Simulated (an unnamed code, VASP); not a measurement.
BiTe5 in VASP and in the unnamed code

The input INCAR:

```
  PREC = Accurate
  ENCUT = 600
  EDIFF = 1E-7
  ISMEAR = 0
  SIGMA = 0.1
  LREAL = F
  LASPH = T
  NELM = 100
  ALGO = Fast
  ISIF = 3
  LWAVE = F
  LCHARG = F
  GGA = PE
  IBRION = 2
  NSW = 100
  EDIFFG = -0.01
```

KPOINTS

```
regular mesh
0
Gamma
  8 8 8
```

The input POSCAR:

```
BiTe5
1.0
    0.0000000000      4.5013807771      4.5013807771
    4.5013807771      0.0000000000      4.5013807771
    4.5013807771      4.5013807771      0.0000000000
Bi Te
1 5
Direct
    0.0000000000      0.0000000000      0.0000000000
    0.2500000000      0.2500000000      0.2500000000
    0.1261837944      0.6246054019      0.6246054019
    0.6246054019      0.6246054019      0.6246054019
    0.6246054019      0.1261837944      0.6246054019
    0.6246054019      0.6246054019      0.1261837944
```

Input for the unnamed code:

```yaml
crystal:
  lattice:
    - [0.0, 4.5013807771, 4.5013807771]
    - [4.5013807771, 0.0, 4.5013807771]
    - [4.5013807771, 4.5013807771, 0.0]
  atoms:
    - { symbol: Bi, position: [0.0, 0.0, 0.0] }
    - { symbol: Te, position: [0.25, 0.25, 0.25] }
    - { symbol: Te, position: [0.1261837944, 0.6246054019, 0.6246054019] }
    - { symbol: Te, position: [0.6246054019, 0.6246054019, 0.6246054019] }
    - { symbol: Te, position: [0.6246054019, 0.1261837944, 0.6246054019] }
    - { symbol: Te, position: [0.6246054019, 0.6246054019, 0.1261837944] }
basis:
  ecutwfc: 420
kpoints:
  mp_grid: { grid: [8, 8, 8] }
hamiltonian:
  xc: pbe
scf:
  occupations: { method: gaussian, width: 0.1 }
output:
  forces: true
  stress: true
  eigenvalues: true
relax:
  adjacent_minimum: "off"
  f_tol: 0.01
  max_steps: 80
  cell: { stress_tol: 0.05 }
```

Change from the starting cell: species swapped into the ZrCu5 type (F-43m, No. 216).

Alike in both runs: task relaxation of cell and atoms; functional PBE; k mesh 8 × 8 × 8; occupations gaussian, width 0.1 eV; no spin polarisation.

|  | VASP | unnamed code |
| --- | --- | --- |
| version | VASP 6.6.1 | unnamed code |
| potentials or method | VASP PAW PBE potentials, release 64 (Bi_d, Te) | scalar-relativistic, plane waves, PAW |
| plane-wave cutoff (eV) | 600 | 420 |
| valence electrons in the cell | 45 | 95 |

VASP gave:

- gap on the k mesh at the Fermi level, each at its own relaxed structure (eV): none
- relaxed volume (Å³/atom): 30.34
- relaxed length of the cell vector where the two differ most in proportion (Å): 6.361

Q: Which values does the unnamed code return?

A: gap on the k mesh at the Fermi level, each at its own relaxed structure (eV): none; relaxed volume (Å³/atom): 30.40; relaxed length of the cell vector where the two differ most in proportion (Å): 6.366.

A gap of «none» marks a metal or a gap that the smearing closes. VASP's potentials hold 45 valence electrons a cell and the unnamed code's 95, so a difference there can come from the potentials and not from the codes.

Neither program's run includes spin-orbit coupling.

Time and hardware:

- unnamed code: 32 s of wall time on 1 thread of an Intel Xeon 6975P-C (Granite Rapids), started by `dft run input.yaml --threads 1 --pin off --max-ram 2560MiB --backend cpu --events-out ev --progress --plain --runs-dir out`.

Each time is that of a single run on a shared host, so it is rough. The unnamed code's time covers its whole relaxation, of 2 steps. The unnamed code was a development build.
